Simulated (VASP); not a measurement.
# NaI (Fm-3m) in VASP: notebook

NaI is run at these levels: r2SCAN; tasks: single point, relaxation of cell and atoms.

Program: VASP 6.6.1. These are calculated values, not measurements. Logs are shortened: lines on timing, memory, paths and dates and some standing lists are left out, and cuts for length are marked.

### 1 The cell of the first run

It takes space group Fm-3m (No. 225, cubic). Conventional cell: a = 6.459 Å, b = 6.459 Å, c = 6.459 Å, α = 90.00°, β = 90.00°, γ = 90.00°. Within 4.2 Å of Na (site symmetry m-3m) lie 6 I at 3.23 Å. I (site symmetry m-3m) has 6 Na at 3.23 Å within 4.2 Å.

### 2 Single point, r2SCAN

Contents of POSCAR:

```
NaI
1.0
    0.0000000000      3.2297205588      3.2297205588
    3.2297205588      0.0000000000      3.2297205588
    3.2297205588      3.2297205588      0.0000000000
Na I
1 1
Direct
    0.0000000000      0.0000000000      0.0000000000
    0.5000000000      0.5000000000      0.5000000000
```

Contents of INCAR.step1:

```
PREC = Accurate
ENCUT = 520
ISMEAR = 0
SIGMA = 0.01
LREAL = F
LASPH = T
NELM = 100
NBANDS = 14
GGA = PE
ALGO = Normal
EDIFF = 1E-4
LWAVE = T
LCHARG = F
```

Contents of INCAR.step2:

```
PREC = Accurate
ENCUT = 520
EDIFF = 1E-6
ISMEAR = 0
SIGMA = 0.01
LREAL = F
LASPH = T
NELM = 100
ALGO = Normal
ISIF = 2
LWAVE = F
LCHARG = F
METAGGA = R2SCAN
LMIXTAU = T
NBANDS = 14
ISTART = 1
```

Contents of KPOINTS:

```
Automatic mesh
0
Gamma
  8 8 8
```

Potentials or basis: VASP PAW PBE potentials, release 64 (Na_pv, I).

Launch:

```bash
> cat potpaw_PBE.64/Na_pv/POTCAR potpaw_PBE.64/I/POTCAR > POTCAR
> cp INCAR.step1 INCAR
> mpirun -np 1 vasp_std > vasp.out
> cp INCAR.step2 INCAR
> mpirun -np 1 vasp_std > vasp.out
```

OUTCAR:

```text
PREC = Accurate
   ENCUT = 520
   EDIFF = 1E-6
   ISMEAR = 0
   LREAL = F
   LASPH = T
   NELM = 100
   ISIF = 2
   METAGGA = R2SCAN
   ISTART = 1

 ion  position               nearest neighbor table
   1  0.000  0.000  0.000-
   2  0.500  0.500  0.500-

  LATTYP: Found a face centered cubic cell.
 ALAT       =     6.4594411176

  Lattice vectors:

 A1 = (   0.0000000000,   3.2297205588,   3.2297205588)
 A2 = (   3.2297205588,   0.0000000000,   3.2297205588)
 A3 = (   3.2297205588,   3.2297205588,   0.0000000000)

Analysis of symmetry for initial positions (statically):
=====================================================================
 Subroutine PRICEL returns:
 Original cell was already a primitive cell.

 Routine SETGRP: Setting up the symmetry group for a
 face centered cubic supercell.

 Subroutine GETGRP returns: Found 48 space group operations
 (whereof 48 operations were pure point group operations)
 out of a pool of 48 trial point group operations.

The static configuration has the point symmetry O_h .

Analysis of symmetry for dynamics (positions and initial velocities):
=====================================================================
 Subroutine PRICEL returns:
 Original cell was already a primitive cell.

 Routine SETGRP: Setting up the symmetry group for a
 face centered cubic supercell.

 Subroutine GETGRP returns: Found 48 space group operations
 (whereof 48 operations were pure point group operations)
 out of a pool of 48 trial point group operations.

The dynamic configuration has the point symmetry O_h .

 Subroutine INISYM returns: Found 48 space group operations
 (whereof 48 operations are pure point group operations),
 and found     1 'primitive' translations

----------------------------------------------------------------------------------------

                                     Primitive cell

  volume of cell :      67.3790

  direct lattice vectors                    reciprocal lattice vectors
     0.000000000  3.229720559  3.229720559    -0.154812155  0.154812155  0.154812155
     3.229720559  0.000000000  3.229720559     0.154812155 -0.154812155  0.154812155
     3.229720559  3.229720559  0.000000000     0.154812155  0.154812155 -0.154812155

  length of vectors
     4.567514617  4.567514617  4.567514617     0.268142518  0.268142518  0.268142518

  position of ions in fractional coordinates (direct lattice)
     0.000000000  0.000000000  0.000000000
     0.500000000  0.500000000  0.500000000
[... 87 lines left out ...]
   PSTRESS=    0.0 pullay stress
   NELECT =      14.0000    total number of electrons
   NUPDOWN=      -1.0000    fix difference up-down
   EMIN   =  10.00;   EMAX   =-10.00  energy-range for DOS
   EFERMI =   0.00;   METHOD = LEGACY
   ISMEAR =     0;   SIGMA  =   0.01  broadening in eV -4-tet -1-fermi 0-gaus
   EFERMI_NEDOS =   21; number of points for ismear=-14 and -15
   IALGO  =     38    algorithm
   IMIX   =      4    mixing-type and parameters
     AMIX     =   0.40;   BMIX     =  1.00
     AMIX_MAG =   1.60;   BMIX_MAG =  1.00
  volume/ion in A,a.u.               =      33.69       227.35
  Fermi-wavevector in a.u.,A,eV,Ry     =   0.969637  1.832348 12.792145  0.940196
  Thomas-Fermi vector in A             =   2.099706
   LORBIT       =      0    0 simple, 1 ext, 2 COOP (PROOUT), +10 PAW based schemes
   METAGGA = R2SCAN    functional components
   LHFCALC =     F    Hartree Fock is set to
   AEXX    =    0.0000 exact exchange contribution
   IVDW    =     0    specifies the selected vdW correction
   LEPSILON=     F    determine dielectric tensor
   LRPA    =     F    only Hartree local field effects (RPA)
 non-spin polarized calculation
 Gauss-broadening in eV      SIGMA  =   0.01
  energy-cutoff  :      520.00
  volume of cell :       67.38
 maximum number of plane-waves:      1839
 NGX is ok and might be reduce to    36

 number of electron      13.9999994 magnetization

 Free energy of the ion-electron system (eV)
  ---------------------------------------------------
  ext. energy  EPLUGINS =         0.00000000
  ---------------------------------------------------
  free energy    TOTEN  =       -31.08585519 eV

  energy without entropy =      -31.08585519  energy(sigma->0) =      -31.08585519

 E-fermi :   0.6522     XC(G=0):  -8.0952

 val. band max:        0.5233485311   @ k =   0.0000   0.0000   0.0000
 cond. band min:       4.9813490717   @ k =   0.0000   0.0000   0.0000
 fundamental gap:      4.4580005406
 Fermi energy:         0.6521773322

 k-point     1 :       0.0000    0.0000    0.0000
  band No.  band energies     occupation
      1     -22.7212      2.00000
      2     -22.7210      2.00000
      3     -22.7210      2.00000
      4     -10.8387      2.00000
      5       0.5233      2.00000
      6       0.5233      2.00000
      7       0.5233      2.00000
      8       4.9813      0.00000
      9       8.9980      0.00000
     10       8.9980      0.00000
     11       8.9980      0.00000
     12      10.8598      0.00000
     13      10.8598      0.00000
     14      11.6460      0.00000
[... 377 lines left out ...]
      1     -22.7253      2.00000
      2     -22.7227      2.00000
      3     -22.7217      2.00000
      4     -10.4529      2.00000
      5      -1.4100      2.00000
      6      -0.4132      2.00000
      7       0.0184      2.00000
      8       7.2777      0.00000
      9       7.5415      0.00000
     10       9.4755      0.00000
     11       9.5202      0.00000
     12      11.7749      0.00000
     13      12.9278      0.00000
     14      14.0773      0.00000

 [... further k-points ...]

------------------------ aborting loop because EDIFF is reached ----------------------------------------

  FORCE on cell =-STRESS in cart. coord.  units (eV):
  Direction    XX          YY          ZZ          XY          YZ          ZX
  --------------------------------------------------------------------------------------
  -------------------------------------------------------------------------------------
  Total       -0.0320757     -0.0320757     -0.0320757      0.0000000      0.0000000     -0.0000000
  in kB       -0.7627145     -0.7627145     -0.7627145      0.0000000      0.0000000     -0.0000000
  external PRESSURE =      -0.7627145 kB  Pullay stress =       0.0000000 kB

 VOLUME and BASIS-vectors are now :
 -----------------------------------------------------------------------------
  energy-cutoff  :      520.00
  volume of cell :       67.38
      direct lattice vectors                 reciprocal lattice vectors
     0.000000000  3.229720559  3.229720559    -0.154812155  0.154812155  0.154812155
     3.229720559  0.000000000  3.229720559     0.154812155 -0.154812155  0.154812155
     3.229720559  3.229720559  0.000000000     0.154812155  0.154812155 -0.154812155

 POSITION                                       TOTAL-FORCE (eV/Angst)
 -----------------------------------------------------------------------------------
      0.00000      0.00000      0.00000         0.000000     -0.000000     -0.000000
      3.22972      3.22972      3.22972        -0.000000      0.000000      0.000000
 -----------------------------------------------------------------------------------
    total drift:                                0.000000      0.000000      0.000000

  FREE ENERGIE OF THE ION-ELECTRON SYSTEM (eV)
  ---------------------------------------------------
  free  energy   TOTEN  =       -31.0858551866 eV

  energy  without entropy=      -31.0858551866  energy(sigma->0) =      -31.08585519
```

It took 2.8 min on 1 thread of Intel Xeon 8259CL, shared host; peak memory 0.22 GiB.

Results:

| Property | Result |
| --- | --- |
| Free energy | -31.0859 eV |
| Pressure | -0.1 GPa |
| Band gap on the k mesh | 4.46 eV |

Caveat: the PAW data sets were made with another functional, which shifts forces and pressure a little; spin-orbit coupling is left out, which moves the levels of the heavy elements.

### 3 Relaxation of cell and atoms, r2SCAN

This run uses another cell than the first one, of 34.72 Å³/atom.

Contents of POSCAR:

```
NaI
1.0
    0.0000000000      3.2623459355      3.2623459355
    3.2623459355      0.0000000000      3.2623459355
    3.2623459355      3.2623459355      0.0000000000
Na I
1 1
Direct
    0.0000000000      0.0000000000      0.0000000000
    0.5000000000      0.5000000000      0.5000000000
```

Contents of INCAR.step1:

```
ALGO = Normal ; EDIFF = 1E-4
ENCUT = 600 ; GGA = PE
ISMEAR = -1 ; LASPH = T
LCHARG = F ; LREAL = F
LWAVE = T ; NELM = 60
PREC = Accurate ; SIGMA = 0.02
```

Contents of INCAR.step2:

```
ALGO = Normal ; EDIFF = 1E-6
EDIFFG = -0.005 ; ENCUT = 600
IBRION = 2 ; ISIF = 3
ISMEAR = -1 ; ISTART = 1
LASPH = T ; LCHARG = F
LMIXTAU = T ; LREAL = F
LWAVE = F ; METAGGA = R2SCAN
NELM = 60 ; NSW = 80
PREC = Accurate ; SIGMA = 0.02
```

Contents of KPOINTS:

```
k-points
0
Gamma
  6 6 6
```

Potentials or basis: VASP PAW PBE potentials, release 64 (Na_pv, I).

Launch:

```bash
> cat potpaw_PBE.64/Na_pv/POTCAR potpaw_PBE.64/I/POTCAR > POTCAR
> cp INCAR.step1 INCAR
> mpirun -np 1 vasp_std > vasp.out
> cp INCAR.step2 INCAR
> mpirun -np 1 vasp_std > vasp.out
```

It took 8.3 min on 1 thread of Intel Xeon 8259CL, shared host; peak memory 0.27 GiB.

The run converged. Its results:

| Property | Result |
| --- | --- |
| Free energy | -31.0873 eV |
| Relaxed volume | 33.46 Å³/atom |
| Relaxed cell | a = 4.557 Å, b = 4.557 Å, c = 4.557 Å, α = 60.00°, β = 60.00°, γ = 60.00° |
| Space group after relaxing (to 0.1 Å) | Fm-3m (No. 225) |
| Energy gained by relaxing | 2.4 meV/atom |
| Ionic steps | 5 |
| Pressure after relaxing | 0.0 GPa |
| Band gap on the k mesh | 4.48 eV |

Step by step:
| step | energy change (eV) | largest force (eV/Å) | pressure (GPa) | volume (Å³) |
| --- | --- | --- | --- | --- |
| 1 | 0.0000 | 0.0000 | -0.54 | 69.44 |
| 2 | -0.0033 | 0.0000 | -0.33 | 68.28 |
| 3 | -0.0047 | 0.0000 | -0.11 | 67.28 |
| 4 | -0.0049 | 0.0000 | 0.02 | 66.83 |
| 5 | -0.0049 | 0.0000 | -0.01 | 66.91 |

Final structure:
```yaml
crystal:
  lattice:
    - [0.00000, 3.22224, 3.22224]
    - [3.22224, 0.00000, 3.22224]
    - [3.22224, 3.22224, 0.00000]
  atoms:
    - { symbol: Na, position: [0.00000, 0.00000, 0.00000] }
    - { symbol: I, position: [0.50000, 0.50000, 0.50000] }
```

Levels at points of the mesh, in eV from the valence-band top:
```
           k point  band 4  band 5  band 6  band 7  band 8  band 9  band 10  band 11
(0.00, 0.00, 0.00)  -11.38    0.00    0.00    0.00    4.48    8.47     8.47     8.47
(0.50, 0.00, 0.00)  -11.03   -2.23   -0.31   -0.31    5.70    8.08     8.08     9.88
(0.50, 0.50, 0.00)  -10.95   -1.98   -0.78   -0.78    5.24    6.00    10.82    12.21
```

Caveat: the PAW data sets were made with another functional, which shifts forces and pressure a little; spin-orbit coupling is left out, which moves the levels of the heavy elements.
